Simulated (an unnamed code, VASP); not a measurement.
**Na6Yb: VASP beside the unnamed code**

File INCAR:

```
PREC = Accurate ; ENCUT = 520
EDIFF = 1E-6 ; ISMEAR = 0
SIGMA = 0.1 ; LREAL = False
LASPH = True ; NELM = 100
ALGO = Normal ; ISIF = 2
LWAVE = False ; LCHARG = False
GGA = PE ; NBANDS = 42
```

The input KPOINTS:

```
Automatic mesh
0
Gamma
  4 4 4
```

Contents of POSCAR:

```
Na6Yb
1.0
    5.2573065000      0.0000000000      0.0000000000
    0.0000000000      5.2573065000      0.0000000000
    0.0000000000      0.0000000000      5.2573065000
Na Yb
6 1
Direct
    0.2070000000      0.5000000000      0.5000000000
    0.5000000000      0.2070000000      0.5000000000
    0.7930000000      0.5000000000      0.5000000000
    0.5000000000      0.7930000000      0.5000000000
    0.5000000000      0.5000000000      0.2070000000
    0.5000000000      0.5000000000      0.7930000000
    0.0000000000      0.0000000000      0.0000000000
```

Input for the unnamed code:

```yaml
crystal:
  lattice:
    - [5.2573065, 0.0, 0.0]
    - [0.0, 5.2573065, 0.0]
    - [0.0, 0.0, 5.2573065]
  atoms:
    - { symbol: Na, position: [0.207, 0.5, 0.5] }
    - { symbol: Na, position: [0.5, 0.207, 0.5] }
    - { symbol: Na, position: [0.793, 0.5, 0.5] }
    - { symbol: Na, position: [0.5, 0.793, 0.5] }
    - { symbol: Na, position: [0.5, 0.5, 0.207] }
    - { symbol: Na, position: [0.5, 0.5, 0.793] }
    - { symbol: Yb, position: [0.0, 0.0, 0.0] }
basis:
  ecutwfc: 420
kpoints:
  mp_grid: { grid: [4, 4, 4] }
hamiltonian:
  xc: pbe
scf:
  occupations: { method: gaussian, width: 0.1 }
  lower_state_search: "off"
output:
  forces: true
  stress: true
  eigenvalues: true
```

Change from the starting cell: species swapped into the YB6 type (Pm-3m, No. 221).

Alike in both runs: task single point; functional PBE; k mesh 4 × 4 × 4; occupations gaussian, width 0.1 eV; no spin polarisation.

```csv
,VASP,unnamed code
version,VASP 6.6.1,unnamed code
potentials or method,"VASP PAW PBE potentials, release 64 (Na_pv, Yb)","scalar-relativistic, plane waves, PAW"
plane-wave cutoff (eV),520,420
valence electrons in the cell,66,78
```

```tsv
	VASP	unnamed code	unnamed code less VASP
gap on the k mesh at the Fermi level (eV)	none	none	-
pressure (GPa)	27.3	27.4	+0.08
rms of the force components (eV/Å)	2.526	2.507	-0.0190
```

Atom by atom the forces differ by 0.019 eV/Å (rms over components). A gap of «none» marks a metal or a gap that the smearing closes. The functional is the same, so the differences come from potentials, cutoffs and numerics. VASP's potentials hold 66 valence electrons a cell and the unnamed code's 78, so a difference there can come from the potentials and not from the codes.

Neither program's run includes spin-orbit coupling.

Time and hardware:

- unnamed code: 6.7 s of wall time on 1 thread of an Arm Neoverse V1, started by `dft run input.yaml --threads 1 --pin off --max-ram 2048MiB --backend cpu --events-out ev --progress --plain --runs-dir out`.

Each time is that of a single run on a host shared with other jobs, which can slow it. A time includes anything else that the run computed. The unnamed code was a development build. These times show the scale of the cost.
